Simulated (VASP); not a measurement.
Write the native input for VASP 6.6.1 that does the following.

| Quantity | Value |
| --- | --- |
| Task | single point |
| Functional | PBE |
| Potentials or basis | VASP PAW PBE potentials, release 64 (Al, N) |
| Cutoff | 600 eV |
| k mesh | 6 × 6 × 4 |
| Occupations | gaussian, width 0.01 eV |
| Spin | no spin polarisation |
| Dipole correction | no |
| Further INCAR settings | ALGO = Normal; EDIFF = 1e-06; NBANDS = 16 |

The structure of AlN lies in POSCAR:

```
AlN
1.0
    3.1066945025      0.0000000000      0.0000000000
   -1.5533472512      2.6904763609      0.0000000000
    0.0000000000      0.0000000000      4.9785885509
Al N
2 2
Direct
    0.3333333333      0.6666666667     -0.0007956041
    0.6666666667      0.3333333333      0.4992043959
    0.3333333333      0.6666666667      0.3807956041
    0.6666666667      0.3333333333      0.8807956041
```

The input as run:

INCAR

```
  ALGO = Normal
  EDIFF = 1E-6
  ENCUT = 600
  GGA = PE
  GGA_COMPAT = F
  ISIF = 2
  ISMEAR = 0
  LASPH = T
  LCHARG = F
  LREAL = F
  LWAVE = F
  NBANDS = 16
  NELM = 120
  PREC = Accurate
  SIGMA = 0.01
```

KPOINTS

```
k-points
0
Gamma
  6 6 4
```

Potentials or basis: VASP PAW PBE potentials, release 64 (Al, N).

Command:

```sh
$ cat potpaw_PBE.64/Al/POTCAR potpaw_PBE.64/N/POTCAR > POTCAR
$ mpirun -np 1 vasp_std > vasp.out
```

It gave:

```yaml
Pressure: 4.3 GPa
Largest_force: 0.010 eV/Å
Band_gap_on_the_k_mesh: 4.24 eV
```

Caveat: the cell stands under pressure.

Run time: 16 s on 1 thread of Intel(R) Xeon(R) Platinum 8259CL CPU @ 2.50GHz (Skylake/Cascade Lake), on a shared host, peak memory 0.17 GiB.
